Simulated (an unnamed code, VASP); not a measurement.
## Two plane-wave programs on PbF2

Contents of INCAR:

```
ALGO = Normal
EDIFF = 1E-6
ENCUT = 520
GGA = PE
ISIF = 2
ISMEAR = 0
LASPH = T
LCHARG = F
LREAL = F
LWAVE = F
NBANDS = 21
NELM = 100
PREC = Accurate
SIGMA = 0.05
```

The input KPOINTS:

```
k-points
0
Gamma
  10 10 10
```

File POSCAR:

```
PbF2
1.0
    2.1210841894      1.2246085277      3.4660246807
   -2.1210841894      1.2246085277      3.4660246807
    0.0000000000     -2.4492170554      3.4660246807
Pb F
1 2
Direct
    0.0117864251     -0.0117864251      0.0000000000
    0.2499510902      0.2499510902      0.2499510902
    0.7500489098      0.7500489098      0.7500489098
```

Input for the unnamed code:

```yaml
crystal:
  lattice:
    - [2.1210841894, 1.2246085277, 3.4660246807]
    - [-2.1210841894, 1.2246085277, 3.4660246807]
    - [0.0, -2.4492170554, 3.4660246807]
  atoms:
    - { symbol: Pb, position: [0.0117864251, -0.0117864251, 0.0] }
    - { symbol: F, position: [0.2499510902, 0.2499510902, 0.2499510902] }
    - { symbol: F, position: [0.7500489098, 0.7500489098, 0.7500489098] }
basis:
  ecutwfc: 420
  ecutrho_ratio: 4
kpoints:
  mp_grid: { grid: [10, 10, 10] }
hamiltonian:
  xc: pbe
scf:
  occupations: { method: gaussian, width: 0.05 }
output:
  forces: true
  stress: true
  eigenvalues: true
  write_density: true
  write_potential: true
  elf: true
  volumetric_format: npy
```

Alike in both runs: task single point; functional PBE; k mesh 10 × 10 × 10; occupations gaussian, width 0.05 eV; no spin polarisation.

|  | VASP | unnamed code |
| --- | --- | --- |
| version | VASP 6.6.1 | unnamed code |
| potentials or method | VASP PAW PBE potentials, release 64 (Pb_d, F) | scalar-relativistic, plane waves, PAW |
| plane-wave cutoff (eV) | 520 | 420 |
| valence electrons in the cell | 28 | 28 |

The unnamed code gave:

- gap on the k mesh at the Fermi level (eV): 4.43
- least direct gap on the mesh (eV): 4.57
- pressure (GPa): 0.1
- rms of the force components (eV/Å): 0.022

**Question.** Estimate VASP's values.

**Answer.** gap on the k mesh at the Fermi level (eV): 4.43; least direct gap on the mesh (eV): 4.56; pressure (GPa): -0.2; rms of the force components (eV/Å): 0.023.

Atom by atom the forces differ by 0.001 eV/Å (rms over components). With one functional, cell and mesh, what is left measures potentials, basis and numerics.

Spin-orbit coupling is off throughout.

Cost of the runs:

|  | unnamed code | VASP |
| --- | --- | --- |
| wall time | 17 s | not given |
| run on | 2 threads | 1 core |
| processor | Arm Neoverse V1 | Intel Xeon 6975P-C (Granite Rapids) |
| launch command | `dft run input.yaml --threads 2 --pin off --max-ram 2662MiB --backend cpu --events-out ev --progress --plain --runs-dir out` | `mpirun -np 1 vasp_std > vasp.out` |

Each time is that of a single run on a host shared with other jobs, which can slow it. A run may also have computed things that aren't shown. The unnamed code was a development build.
